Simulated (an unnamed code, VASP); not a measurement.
**One calculation of SnTe3, two programs**

```xyz
4
Lattice="6.1836 0.0000 0.0000 0.0000 6.1836 0.0000 0.0000 0.0000 3.3800" Properties=species:S:1:pos:R:3 pbc="T T T"
Sn    0.0000    0.0000    1.1231
Te    3.0918    0.0000    1.8833
Te    0.0000    3.0918    1.8833
Te    3.0918    3.0918    1.9332
```

Alike in both runs: functional PBE; k mesh 4 × 4 × 5; occupations gaussian, width 0.2 eV; no spin polarisation.

The unnamed code relaxed the structure, and its values are those at the end. VASP's run is a single point on that final structure, the one shown.

|  | VASP | unnamed code |
| --- | --- | --- |
| version | VASP 6.6.1 | unnamed code |
| potentials or method | VASP PAW PBE potentials, release 64 (Sn_d, Te) | scalar-relativistic, plane waves, PAW |
| plane-wave cutoff (eV) | 520 | 420 |
| valence electrons in the cell | 32 | 62 |

|  | VASP | unnamed code | unnamed code less VASP |
| --- | --- | --- | --- |
| gap on the k mesh at the Fermi level (eV) | none | none | - |
| pressure (GPa) | 0.1 | 0.2 | +0.03 |
| rms of the force components (eV/Å) | 0.014 | 0.014 | +0.0001 |

A gap of «none» marks a metal or a gap that the smearing closes. VASP's potentials hold 32 valence electrons a cell and the unnamed code's 62, so a difference there can come from the potentials and not from the codes.

The k mesh is coarse, so the values compare programs but aren't converged. Neither program's run includes spin-orbit coupling.

How long it took:

|  | unnamed code | VASP |
| --- | --- | --- |
| wall time | 58 s | not given |
| run on | 1 thread | 1 core |
| processor | Intel Xeon 6975P-C (Granite Rapids) | Intel Xeon 8259CL |
| launch command | `dft run input.yaml --threads 1 --pin off --max-ram 2560MiB --backend cpu --events-out ev --progress --plain --runs-dir out` | `mpirun -np 1 vasp_std > vasp.out` |

Each run was timed once on a shared host, so it is rough. The unnamed code's time covers its whole relaxation, of 10 steps. The unnamed code was a development build. These times show the scale of the cost.
